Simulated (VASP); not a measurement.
# ScAlN2 (R-3m) in VASP: single point with PBE

Aim: the single point of ScAlN2 with PBE.

Program: VASP 6.6.1. These are calculated values, not measurements. Logs are shortened: lines on timing, memory, paths and dates and some standing lists are left out, and cuts for length are marked.

## Step 1: The cell of the first run

The structure is trigonal, space group R-3m (No. 166). The conventional cell has a = 2.932 Å, b = 2.932 Å, c = 14.237 Å, α = 90.00°, β = 90.00°, γ = 120.00°. Sc (site symmetry -3m) has 6 N at 2.13 Å within 2.8 Å. Al (site symmetry -3m) has 6 N at 2.01 Å within 2.7 Å. Within 2.8 Å of N (site symmetry 3m) lie 3 Al at 2.01 Å and 3 Sc at 2.13 Å and 3 N at 2.75 Å.

## Step 2: Single point, PBE (strain -3.5%)

INCAR reads:

```
SYSTEM = ScAlN2
PREC     = Accurate       ! precision mode
ENCUT    = 520            ! plane-wave cutoff, eV
EDIFF    = 1E-6           ! SCF threshold, eV
ISMEAR   = -1             ! smearing method
SIGMA    = 0.02           ! smearing width, eV
LREAL    = .FALSE.        ! projectors in reciprocal space
LASPH    = .TRUE.         ! aspherical terms in the spheres
NELM     = 100            ! most SCF steps
ALGO     = Normal         ! electronic algorithm
ISIF     = 2              ! what is computed and relaxed
LWAVE    = .FALSE.        ! write WAVECAR
LCHARG   = .FALSE.        ! write CHGCAR
GGA      = PE             ! functional
NBANDS   = 20             ! bands
```

KPOINTS reads:

```
Automatic mesh
0
G
  10 10 10
  0 0 0
```

POSCAR reads:

```
ScAlN2
1.0
    1.4660784778      0.8464408038      4.7458059540
   -1.4660784778      0.8464408038      4.7458059540
    0.0000000000     -1.6928816076      4.7458059540
Sc Al N
1 1 2
Direct
    1.0000000000      0.0000000000      0.0000000000
    0.5000000000      0.5000000000      0.5000000000
    0.2427762528      0.2427762528      0.2427762528
    0.7572237472      0.7572237472      0.7572237472
```

Potentials or basis: VASP PAW PBE potentials, release 64 (Sc_sv, Al, N).

Command:

```bash
$ cat potpaw_PBE.64/Sc_sv/POTCAR potpaw_PBE.64/Al/POTCAR potpaw_PBE.64/N/POTCAR > POTCAR
$ mpirun -np 1 vasp_std > vasp.out
```

OUTCAR:

```text
SYSTEM = ScAlN2
   PREC = Accurate
   ENCUT = 520
   EDIFF = 1E-6
   ISMEAR = -1
   LREAL = .FALSE.
   LASPH = .TRUE.
   NELM = 100
   ISIF = 2
   GGA = PE

 ion  position               nearest neighbor table
   1  0.000  0.000  0.000-   4 2.13   3 2.13   4 2.13   4 2.13   3 2.13   3 2.13   2 2.91   2 2.91
                             2 2.91   2 2.91   2 2.91   2 2.91
   2  0.500  0.500  0.500-   3 2.01   4 2.01   3 2.01   3 2.01   4 2.01   4 2.01   1 2.91   1 2.91
                             1 2.91   1 2.91   1 2.91   1 2.91
   3  0.243  0.243  0.243-   2 2.01   2 2.01   2 2.01   1 2.13   1 2.13   1 2.13
   4  0.757  0.757  0.757-   2 2.01   2 2.01   2 2.01   1 2.13   1 2.13   1 2.13

  LATTYP: Found a trigonal (rhomboedric) cell.
 ALAT       =     5.0387024411
 COS(alpha) =     0.8306804879

  Lattice vectors:

 A1 = (   1.4660784778,   0.8464408038,   4.7458059540)
 A2 = (  -1.4660784778,   0.8464408038,   4.7458059540)
 A3 = (   0.0000000000,  -1.6928816076,   4.7458059540)

Analysis of symmetry for initial positions (statically):
=====================================================================
 Subroutine PRICEL returns:
 Original cell was already a primitive cell.

 Routine SETGRP: Setting up the symmetry group for a
 trigonal (rhombohedral) supercell.

 Subroutine GETGRP returns: Found 12 space group operations
 (whereof 12 operations were pure point group operations)
 out of a pool of 12 trial point group operations.

The static configuration has the point symmetry D_3d.

Analysis of symmetry for dynamics (positions and initial velocities):
=====================================================================
 Subroutine PRICEL returns:
 Original cell was already a primitive cell.

 Routine SETGRP: Setting up the symmetry group for a
 trigonal (rhombohedral) supercell.

 Subroutine GETGRP returns: Found 12 space group operations
 (whereof 12 operations were pure point group operations)
 out of a pool of 12 trial point group operations.

The dynamic configuration has the point symmetry D_3d.

 Subroutine INISYM returns: Found 12 space group operations
 (whereof 12 operations are pure point group operations),
 and found     1 'primitive' translations

----------------------------------------------------------------------------------------

                                     Primitive cell

  volume of cell :      35.3358

  direct lattice vectors                    reciprocal lattice vectors
     1.466078478  0.846440804  4.745805954     0.341045863  0.196902921  0.070237455
    -1.466078478  0.846440804  4.745805954    -0.341045863  0.196902921  0.070237455
     0.000000000 -1.692881608  4.745805954     0.000000000 -0.393805842  0.070237455

  length of vectors
     5.038702441  5.038702441  5.038702441     0.400020426  0.400020426  0.400020426

  position of ions in fractional coordinates (direct lattice)
     0.000000000  0.000000000  0.000000000
     0.500000000  0.500000000  0.500000000
     0.242776253  0.242776253  0.242776253
     0.757223747  0.757223747  0.757223747

  ion indices of the primitive-cell ions
   primitive index   ion index
                 1           1
                 2           2
                 3           3
                 4           4

----------------------------------------------------------------------------------------

 KPOINTS: Automatic mesh

Automatic generation of k-mesh.
 Grid dimensions read from file:
 generate k-points for:   10   10   10

 Generating k-lattice:

  Cartesian coordinates                     Fractional coordinates (reciprocal lattice)
     0.034104586  0.019690292  0.007023746     0.100000000 -0.000000000 -0.000000000
    -0.034104586  0.019690292  0.007023746    -0.000000000  0.100000000 -0.000000000
     0.000000000 -0.039380584  0.007023746    -0.000000000 -0.000000000  0.100000000

  Length of vectors
     0.040002043  0.040002043  0.040002043

  Shift w.r.t. Gamma in fractional coordinates (k-lattice)
     0.000000000  0.000000000  0.000000000

 Subroutine IBZKPT returns following result:
 ===========================================

 Found    116 irreducible k-points:

 Following reciprocal coordinates:
            Coordinates               Weight
  0.000000  0.000000  0.000000      1.000000
  0.100000 -0.000000 -0.000000      6.000000
  0.200000 -0.000000 -0.000000      6.000000
  0.300000 -0.000000 -0.000000      6.000000
  0.400000 -0.000000 -0.000000      6.000000
  0.500000 -0.000000 -0.000000      3.000000
[... 16 lines left out ...]
  0.300000  0.300000 -0.000000      6.000000
  0.400000  0.300000 -0.000000     12.000000
 [... further k-points ...]
   k-points           NKPTS =    116   k-points in BZ     NKDIM =    116   number of bands    NBANDS=     20
   number of dos      NEDOS =    301   number of ions     NIONS =      4
   total plane-waves  NPLWV =  64000
   dimension x,y,z NGX =    40 NGY =   40 NGZ =   40
   dimension x,y,z NGXF=    80 NGYF=   80 NGZF=   80
   ions per type =               1   1   2
   NGX,Y,Z   is equivalent  to a cutoff of  13.20, 13.20, 13.20 a.u.
   NGXF,Y,Z  is equivalent  to a cutoff of  26.40, 26.40, 26.40 a.u.
 SYSTEM =  ScAlN2
   PREC   = accura    normal or accurate (medium, high low for compatibility)
   ISTART =      0    job   : 0-new  1-cont  2-samecut
   ICHARG =      2    charge: 1-file 2-atom 10-const
   ISPIN  =      1    spin polarized calculation?
   LNONCOLLINEAR =      F non collinear calculations
   LSORBIT =      F    spin-orbit coupling
   LASPH  =      T    aspherical Exc in radial PAW
   ENCUT  =  520.0 eV  38.22 Ry    6.18 a.u.   9.37  9.37  9.37*2*pi/ulx,y,z
   NELM   =    100;   NELMIN=  2; NELMDL= -5     # of ELM steps
   EDIFF  = 0.1E-05   stopping-criterion for ELM
   LREAL  =      F    real-space projection
   EDIFFG = 0.1E-04   stopping-criterion for IOM
   NSW    =      0    number of steps for IOM
   IBRION =     -1    ionic relax: 0-MD 1-quasi-New 2-CG
   NFREE  =      0    steps in history (QN), initial steepest desc. (CG)
   ISIF   =      2    stress and relaxation
   ISYM   =      2    0-nonsym 1-usesym 2-fastsym
   POTIM  = 0.5000    time-step for ionic-motion
   TEBEG  =    0.0;   TEEND  =   0.0 temperature during run
   PSTRESS=    0.0 pullay stress
   NELECT =      24.0000    total number of electrons
   NUPDOWN=      -1.0000    fix difference up-down
   EMIN   =  10.00;   EMAX   =-10.00  energy-range for DOS
   EFERMI =   0.00;   METHOD = LEGACY
   ISMEAR =    -1;   SIGMA  =   0.02  broadening in eV -4-tet -1-fermi 0-gaus
   EFERMI_NEDOS =   21; number of points for ismear=-14 and -15
   IALGO  =     38    algorithm
   IMIX   =      4    mixing-type and parameters
     AMIX     =   0.40;   BMIX     =  1.00
     AMIX_MAG =   1.60;   BMIX_MAG =  1.00
  volume/ion in A,a.u.               =       8.83        59.61
  Fermi-wavevector in a.u.,A,eV,Ry     =   1.439042  2.719396 28.175527  2.070843
  Thomas-Fermi vector in A             =   2.557942
   LORBIT       =      0    0 simple, 1 ext, 2 COOP (PROOUT), +10 PAW based schemes
   GGA     = PE    functional components
   LHFCALC =     F    Hartree Fock is set to
   AEXX    =    0.0000 exact exchange contribution
   IVDW    =     0    specifies the selected vdW correction
   LEPSILON=     F    determine dielectric tensor
   LRPA    =     F    only Hartree local field effects (RPA)
 non-spin polarized calculation
  energy-cutoff  :      520.00
  volume of cell :       35.34
 maximum number of plane-waves:       977
 NGX is ok and might be reduce to    40
   NGX = 19   NGY = 19   NGZ = 19

 number of electron      24.0000001 magnetization

 Free energy of the ion-electron system (eV)
  ---------------------------------------------------
  ext. energy  EPLUGINS =         0.00000000
  ---------------------------------------------------
  free energy    TOTEN  =       -32.12810897 eV

  energy without entropy =      -32.12810896  energy(sigma->0) =      -32.12810896

 E-fermi :   9.1124     XC(G=0): -12.6318

 val. band max:        8.8852305695   @ k =   0.0000   0.0000   0.0000
 cond. band min:       9.3615225844   @ k =   0.5000   0.5000  -0.0000
 fundamental gap:      0.4762920149
 Fermi energy:         9.1124007979

 k-point     1 :       0.0000    0.0000    0.0000
  band No.  band energies     occupation
      1     -39.1757      2.00000
      2     -18.1536      2.00000
      3     -17.4280      2.00000
      4     -17.4280      2.00000
      5      -7.8482      2.00000
      6      -4.3182      2.00000
[... 12 lines left out ...]
     19      15.2240      0.00000
     20      21.0971      0.00000

 k-point     2 :       0.1000   -0.0000   -0.0000
  band No.  band energies     occupation
      1     -39.1598      2.00000
      2     -18.1247      2.00000
      3     -17.5402      2.00000
      4     -17.4494      2.00000
      5      -7.6499      2.00000
      6      -4.3463      2.00000
[... 12 lines left out ...]
     19      16.3363      0.00000
     20      20.4463      0.00000

 k-point     3 :       0.2000   -0.0000   -0.0000
  band No.  band energies     occupation
      1     -39.1178      2.00000
      2     -18.0487      2.00000
      3     -17.8222      2.00000
      4     -17.5049      2.00000
      5      -7.1091      2.00000
      6      -4.3961      2.00000
[... 12 lines left out ...]
     19      17.8284      0.00000
     20      19.9097      0.00000

 k-point     4 :       0.3000   -0.0000   -0.0000
  band No.  band energies     occupation
      1     -39.0654      2.00000
      2     -18.1566      2.00000
      3     -17.9479      2.00000
      4     -17.5726      2.00000
      5      -6.3872      2.00000
      6      -4.3923      2.00000
[... 429 lines left out ...]
 k-point    23 :       0.3000    0.3000   -0.0000
  band No.  band energies     occupation
      1     -39.0653      2.00000
      2     -18.1576      2.00000
      3     -17.9510      2.00000
      4     -17.5729      2.00000
      5      -6.1620      2.00000
      6      -4.7059      2.00000
[... 12 lines left out ...]
     19      17.4788      0.00000
     20      19.9895      0.00000

 k-point    24 :       0.4000    0.3000   -0.0000
  band No.  band energies     occupation
      1     -39.0358      2.00000
      2     -18.2869      2.00000
      3     -17.8991      2.00000
      4     -17.6602      2.00000
      5      -5.6628      2.00000
      6      -4.6985      2.00000
[... 12 lines left out ...]
     19      17.9475      0.00000
     20      20.4876      0.00000

 [... further k-points ...]

------------------------ aborting loop because EDIFF is reached ----------------------------------------

  FORCE on cell =-STRESS in cart. coord.  units (eV):
  Direction    XX          YY          ZZ          XY          YZ          ZX
  --------------------------------------------------------------------------------------
  -------------------------------------------------------------------------------------
  Total        7.7672692      7.7672692      7.6802194      0.0000000      0.0000000      0.0000000
  in kB      352.1793649    352.1793649    348.2323950      0.0000000      0.0000000      0.0000000
  external PRESSURE =     350.8637083 kB  Pullay stress =       0.0000000 kB

 VOLUME and BASIS-vectors are now :
 -----------------------------------------------------------------------------
  energy-cutoff  :      520.00
  volume of cell :       35.34
      direct lattice vectors                 reciprocal lattice vectors
     1.466078478  0.846440804  4.745805954     0.341045863  0.196902921  0.070237455
    -1.466078478  0.846440804  4.745805954    -0.341045863  0.196902921  0.070237455
     0.000000000 -1.692881608  4.745805954     0.000000000 -0.393805842  0.070237455

 POSITION                                       TOTAL-FORCE (eV/Angst)
 -----------------------------------------------------------------------------------
      0.00000      0.00000      0.00000        -0.000000      0.000000      0.000000
      0.00000      0.00000      7.11871         0.000000     -0.000000      0.000000
      0.00000      0.00000      3.45651        -0.000000      0.000000     -0.038940
      0.00000      0.00000     10.78091        -0.000000      0.000000      0.038940
 -----------------------------------------------------------------------------------
    total drift:                                0.000000      0.000000     -0.000000

  FREE ENERGIE OF THE ION-ELECTRON SYSTEM (eV)
  ---------------------------------------------------
  free  energy   TOTEN  =       -32.1281089707 eV

  energy  without entropy=      -32.1281089587  energy(sigma->0) =      -32.12810896
```

Wall time 3.5 min (1 thread of Intel Xeon Platinum 8488C (Sapphire Rapids), shared host); peak memory 0.29 GiB.

What came out:

```
Free energy            : -32.1281 eV
Pressure               : 35.1 GPa
Largest force          : 0.039 eV/Å
Band gap on the k mesh : 0.48 eV (least direct gap 2.44 eV)
```

Forces in eV/Å, atoms in the order of the input:
```
Sc   0.000  0.000  0.000
Al   0.000  0.000  0.000
N    0.000  0.000 -0.039
N    0.000  0.000  0.039
```

Stress tensor (GPa, compression positive):
```
35.22  0.00  0.00
 0.00 35.22  0.00
 0.00  0.00 34.82
```

Caveat: the cell differs from its parent crystal (strain -3.5%); the cell stands under pressure; semilocal functionals underestimate gaps, and a narrow one can read as zero. A k mesh can miss the band edges.
